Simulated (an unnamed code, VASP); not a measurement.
## NaYGaC6N6 in VASP and in the unnamed code

```xyz
15
Lattice="0.0000 5.6659 5.6659 5.6659 0.0000 5.6659 5.6659 5.6659 0.0000" Properties=species:S:1:pos:R:3 pbc="T T T"
Na    2.8330    2.8330    2.8330
Y     5.6659    5.6659    5.6659
Ga    0.0000    0.0000    0.0000
C     2.1307    5.6659    5.6659
C     5.6659    9.2012    5.6659
C     5.6659    5.6659    9.2012
C     9.2012    5.6659    5.6659
C     5.6659    2.1307    5.6659
C     5.6659    5.6659    2.1307
N     3.3043    5.6659    5.6659
N     5.6659    8.0276    5.6659
N     5.6659    5.6659    8.0276
N     8.0276    5.6659    5.6659
N     5.6659    3.3043    5.6659
N     5.6659    5.6659    3.3043
```

Alike in both runs: functional PBE; k mesh 6 × 6 × 6; occupations gaussian, width 0.1 eV; no spin polarisation.

The unnamed code relaxed the structure, and its values are those at the end. VASP's run is a single point on that final structure, the one shown.

```csv
,VASP,unnamed code
version,VASP 6.6.1,unnamed code
potentials or method,"VASP PAW PBE potentials, release 64 (Na_pv, Y_sv, Ga_d, C, N)","scalar-relativistic, plane waves, PAW"
plane-wave cutoff (eV),520,420
valence electrons in the cell,85,87
```

```tsv
	VASP	unnamed code	unnamed code less VASP
gap on the k mesh at the Fermi level (eV)	none	none	-
pressure (GPa)	0.3	0.0	-0.29
rms of the force components (eV/Å)	0.198	0.001	-0.1971
```

A gap of «none» marks a metal or a gap that the smearing closes. One of these differences is far larger than is usual between the two programs; its cause wasn't traced. VASP's potentials hold 85 valence electrons a cell and the unnamed code's 87, so a difference there can come from the potentials and not from the codes. The unnamed code's warnings: xc potential rough in thin density.

Noted on VASP's run: the standard files for N, O and F lose accuracy on very short bonds.

Run times:

|  | VASP | unnamed code |
| --- | --- | --- |
| wall time | not given | 121 s |
| run on | 1 core | 1 thread |
| processor | Intel Xeon Platinum 8259CL (Skylake/Cascade Lake) | AMD EPYC 7R13 (Zen 3) |
| launch command | `mpirun -np 1 vasp_std > vasp.out` | `dft run input.yaml --threads 1 --pin off --max-ram 2560MiB --backend cpu --events-out ev --progress --plain --runs-dir out` |

Each time is that of a single run on a shared host, so it is rough. The unnamed code's time covers its whole relaxation, of 4 steps. The unnamed code was a development build. These times show the scale of the cost.
